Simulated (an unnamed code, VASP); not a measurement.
## Two plane-wave programs on GeH

The input POSCAR:

```
GeH
1.0
    4.0118177241      0.0000000000      0.0000000000
   -2.0059088620      3.4743360644      0.0000000000
    0.0000000000      0.0000000000     31.3716000000
Ge H
2 2
Direct
    0.3333333333      0.6666666667      0.3304570051
    0.6666666667      0.3333333333      0.3070622799
    0.3333333333      0.6666666667      0.3793750037
    0.6666666667      0.3333333333      0.2581442813
```

The input INCAR.step1:

```
SYSTEM = GeH
PREC     = Accurate       ! precision mode
ENCUT    = 450            ! plane-wave cutoff, eV
ISMEAR   = 0              ! smearing method
SIGMA    = 0.01           ! smearing width, eV
LREAL    = .FALSE.        ! projectors in reciprocal space
LASPH    = .TRUE.         ! aspherical terms in the spheres
NELM     = 120            ! most SCF steps
LDIPOL   = .TRUE.       
IDIPOL   = 3            
DIPOL    = 0.5 0.5 0.319
NBANDS   = 23             ! bands
GGA      = PE             ! functional
ALGO     = Normal         ! electronic algorithm
EDIFF    = 1E-5           ! SCF threshold, eV
LWAVE    = .TRUE.         ! write WAVECAR
LCHARG   = .FALSE.        ! write CHGCAR
GGA_COMPAT= .FALSE.      
NELMDL   = -8
```

INCAR.step2

```
SYSTEM = GeH
PREC     = Accurate       ! precision mode
ENCUT    = 450            ! plane-wave cutoff, eV
EDIFF    = 1E-6           ! SCF threshold, eV
ISMEAR   = 0              ! smearing method
SIGMA    = 0.01           ! smearing width, eV
LREAL    = .FALSE.        ! projectors in reciprocal space
LASPH    = .TRUE.         ! aspherical terms in the spheres
NELM     = 120            ! most SCF steps
ALGO     = Normal         ! electronic algorithm
ISIF     = 2              ! what is computed and relaxed
LWAVE    = .FALSE.        ! write WAVECAR
LCHARG   = .FALSE.        ! write CHGCAR
LDIPOL   = .TRUE.       
IDIPOL   = 3            
DIPOL    = 0.5 0.5 0.319
METAGGA  = R2SCAN         ! meta-GGA
LMIXTAU  = .TRUE.       
NBANDS   = 23             ! bands
ISTART   = 1            
GGA_COMPAT= .FALSE.
```

KPOINTS

```
Automatic mesh
0
G
  6 6 1
  0 0 0
```

Input for the unnamed code:

```yaml
crystal:
  lattice:
    - [4.0118177241, 0.0, 0.0]
    - [-2.005908862, 3.4743360644, 0.0]
    - [0.0, 0.0, 31.3716]
  atoms:
    - { symbol: Ge, position: [0.3333333333, 0.6666666667, 0.3304570051] }
    - { symbol: Ge, position: [0.6666666667, 0.3333333333, 0.3070622799] }
    - { symbol: H, position: [0.3333333333, 0.6666666667, 0.3793750037] }
    - { symbol: H, position: [0.6666666667, 0.3333333333, 0.2581442813] }
  periodic: [true, true, false]
kpoints:
  mp_grid: { grid: [6, 6, 1] }
hamiltonian:
  xc: r2scan
scf:
  occupations: { method: fixed }
output:
  optics:
    e_range: [0, 12]
    de: 0.05
    sigma: 0.1
    bands: { spectra_wanted_up_to: 12 }
```

Alike in both runs: task single point; functional r2SCAN; k mesh 6 × 6 × 1; no spin polarisation.

|  | VASP | unnamed code |
| --- | --- | --- |
| version | VASP 6.6.1 | unnamed code |
| potentials or method | VASP PAW PBE potentials, release 64 (Ge_d, H) | plane waves, PAW |
| plane-wave cutoff (eV) | 450 | 500 |
| occupations | gaussian, width 0.01 eV | fixed |
| valence electrons in the cell | 30 | 30 |

The unnamed code gave:

| Property | Result |
| --- | --- |
| gap on the k mesh at the Fermi level (eV) | 1.55 |

Problem. Estimate VASP's values.

Solution. gap on the k mesh at the Fermi level (eV): 1.52.

VASP's potentials were made for PBE, not for r2SCAN.

How long it took:

|  | unnamed code | VASP |
| --- | --- | --- |
| wall time | 36 s | not given |
| run on | 4 threads | 1 core |
| processor | Arm Neoverse V1 | Intel Xeon 8481C |
| launch command | `dft run input.yaml --threads 4 --pin off --max-ram 5529MiB --backend cpu --events-out ev --progress --plain --runs-dir out` | `mpirun -np 1 vasp_std > vasp.out` |

Each time is that of a single run on a host shared with other jobs, which can slow it. A run may also have computed things that aren't shown. The unnamed code was a development build.
